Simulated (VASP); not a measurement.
Here is a VASP 6.6.1 calculation.

The input POSCAR:

```
PtSe2
1.0
    3.6736695059      0.0000000000      0.0000000000
   -1.8368347530      3.1814924947      0.0000000000
    0.0000000000      0.0000000000      4.9935862081
Pt Se
1 2
Direct
    0.0000000000      0.0000000000      0.0000000000
    0.3333333333      0.6666666667      0.2500000000
    0.6666666667      0.3333333333      0.7500000000
```

File INCAR.step1:

```
  PREC = Accurate
  ENCUT = 520
  ISMEAR = -1
  SIGMA = 0.15
  LREAL = False
  LASPH = True
  NELM = 80
  NBANDS = 18
  GGA = PE
  ALGO = Normal
  EDIFF = 1E-4
  LWAVE = True
  LCHARG = False
```

Contents of INCAR.step2:

```
  PREC = Accurate
  ENCUT = 520
  EDIFF = 1E-7
  ISMEAR = -1
  SIGMA = 0.15
  LREAL = False
  LASPH = True
  NELM = 80
  ALGO = Normal
  ISIF = 2
  LWAVE = False
  LCHARG = False
  METAGGA = R2SCAN
  LMIXTAU = True
  NBANDS = 18
  ISTART = 1
```

File KPOINTS:

```
Automatic mesh
0
Gamma
  9 9 6
```

Potentials or basis: VASP PAW PBE potentials, release 64 (Pt, Se).

The run is started by

```bash
$ cat potpaw_PBE.64/Pt/POTCAR potpaw_PBE.64/Se/POTCAR > POTCAR
$ cp INCAR.step1 INCAR
$ mpirun -np 1 vasp_std > vasp.out
$ cp INCAR.step2 INCAR
$ mpirun -np 1 vasp_std > vasp.out
```

Predict the pressure.

11.6 GPa.

Estimate the largest force.

0.956 eV/Å.

Stress tensor (GPa, compression positive):
```
12.48  0.00  0.00
 0.00 12.48  0.00
 0.00  0.00  9.92
```

Caveat: the cell stands under pressure; the PAW data sets were made with another functional, which shifts forces and pressure a little.

Cost: the r2SCAN single point behind this (3 atoms in its input) needed 3.1 min of wall time on one MPI rank of Intel Xeon Platinum 8488C (Sapphire Rapids). The host was shared with other jobs.
